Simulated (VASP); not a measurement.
Set up this calculation in VASP 6.6.1, as the native input.

| Property | Result |
| --- | --- |
| Task | single point |
| Functional | PBEsol |
| Potentials or basis | VASP PAW PBE potentials, release 64 (Pa, S) |
| Cutoff | 500 eV |
| k mesh | 6 × 6 × 6 |
| Occupations | gaussian, width 0.05 eV |
| Spin | collinear spin |
| Starting moments | [0.67, 0.0] μB |
| Dipole correction | no |
| Further INCAR settings | ALGO = Normal; EDIFF = 1e-06; NBANDS = 20 |

The structure of PaS lies in POSCAR:

```
PaS
1.0
    0.0000000000      2.9352406374      2.9352406374
    2.9352406374      0.0000000000      2.9352406374
    2.9352406374      2.9352406374      0.0000000000
Pa S
1 1
Direct
    0.5000000000      0.5000000000      0.5000000000
    0.0000000000      0.0000000000      0.0000000000
```

One way to write it, as run:

INCAR

```
SYSTEM = PaS
PREC = Accurate
ENCUT = 500
EDIFF = 1E-6
ISMEAR = 0
SIGMA = 0.05
LREAL = .FALSE.
LASPH = .TRUE.
NELM = 200
ALGO = Normal
ISIF = 2
LWAVE = .FALSE.
LCHARG = .TRUE.
ISPIN = 2
MAGMOM = 0.67 0
LORBIT = 11
LMAXMIX = 6
GGA = PS
LELF = .TRUE.
LVHAR = .TRUE.
NBANDS = 20
GGA_COMPAT = .FALSE.
```

KPOINTS

```
Automatic mesh
0
G
  6 6 6
  0 0 0
```

Potentials or basis: VASP PAW PBE potentials, release 64 (Pa, S).

Command:

```console
$ cat potpaw_PBE.64/Pa/POTCAR potpaw_PBE.64/S/POTCAR > POTCAR
$ mpirun -np 1 vasp_std > vasp.out
```

It gave:

```json
{
 "Pressure": "-20.2 GPa",
 "Net moment": "0.70 μB per cell",
 "Site moments": "Pa +0.60; S -0.02 μB",
 "Valence electrons inside the program's atomic spheres": "Pa 10.41; S 3.65"
}
```

Caveat: the cell stands under tension; the PAW data sets were made with another functional, which shifts forces and pressure a little.

It took 76 s on 1 thread of Intel Xeon 8259CL (shared host), peak memory 0.21 GiB.
